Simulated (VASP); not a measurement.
A run of VASP 6.6.1 is set up as follows.

File INCAR:

```
SYSTEM = CrCN
ALGO = Normal
EDIFF = 1E-6
ENCUT = 520
GGA = PE
ISIF = 2
ISMEAR = 0
LASPH = .TRUE.
LCHARG = .FALSE.
LREAL = .FALSE.
LWAVE = .FALSE.
NBANDS = 18
NELM = 60
PREC = Accurate
SIGMA = 0.1
```

Contents of KPOINTS:

```
k-points
0
G
  18 18 16
  0 0 0
```

The input POSCAR:

```
CrCN
1.0
    3.1744943779      0.0000000000      0.0000000000
   -1.5872471890      2.7491927755      0.0000000000
    0.0000000000      0.0000000000      2.8790127880
Cr C N
1 1 1
Direct
    0.3333333333      0.6666666667      0.5000000000
    0.0000000000      0.0000000000      0.0000000000
    0.6666666667      0.3333333333      0.5000000000
```

Potentials or basis: VASP PAW PBE potentials, release 64 (Cr_pv, C, N).

The run is started by

```bash
$ cat potpaw_PBE.64/Cr_pv/POTCAR potpaw_PBE.64/C/POTCAR potpaw_PBE.64/N/POTCAR > POTCAR
$ mpirun -np 1 vasp_std > vasp.out
```

(1) Estimate the pressure.

## Answers

(1) 0.4 GPa.

Caveat: the run has no spin polarisation.

The PBE single point behind this (3 atoms in its input) took 58 s of wall time on one MPI rank of Intel Xeon Platinum 8488C (Sapphire Rapids). The host was shared with other jobs, which can slow a run.
